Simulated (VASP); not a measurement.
## C: single point with PBE

Crystal: C.

```xyz
2
Lattice="0.0000 1.7679 1.7901 1.7679 0.0000 1.7901 1.7679 1.7679 0.0000" Properties=species:S:1:pos:R:3 pbc="T T T"
C     0.0000    0.0000    0.0000
C     0.8840    0.8840    0.8950
```

This cell differs from its parent crystal: strained cell.

```yaml
Program: VASP 6.6.1
Task: single point
Functional: PBE
Potentials_or_basis: VASP PAW PBE potentials, release 64 (C)
Cutoff: 600 eV
k_mesh: 10 × 10 × 10
Occupations: gaussian, width 0.02 eV
Spin: no spin polarisation
```

| Item | Value |
| --- | --- |
| Pressure | 8.0 GPa |
| Band gap on the k mesh | 4.04 eV (least direct gap 5.51 eV) |

Stress tensor (GPa, compression positive):
```
11.92  0.00  0.00
 0.00 11.92  0.00
 0.00  0.00  0.02
```

Levels at points of the mesh, in eV from the valence-band top:
```tsv
k point	band 2	band 3	band 4	band 5	band 6	band 7
(0.00, 0.00, 0.00)	-0.19	0.00	0.00	5.51	5.51	5.67
(0.50, 0.00, 0.00)	-13.59	-3.01	-2.79	8.32	8.51	9.05
(0.50, 0.50, 0.00)	-13.05	-6.32	-6.32	4.92	4.92	16.90
(0.50, 0.00, 0.50)	-12.86	-6.51	-6.51	4.63	4.63	16.96
```

Run time: 9.2 s on 1 thread of Intel Xeon 8481C, with other jobs on the host, peak memory 0.12 GiB.

Caveat: the cell differs from its parent crystal (strained cell); the stress differs along the axes, from 0 to 12 GPa. A k mesh can miss the band edges.
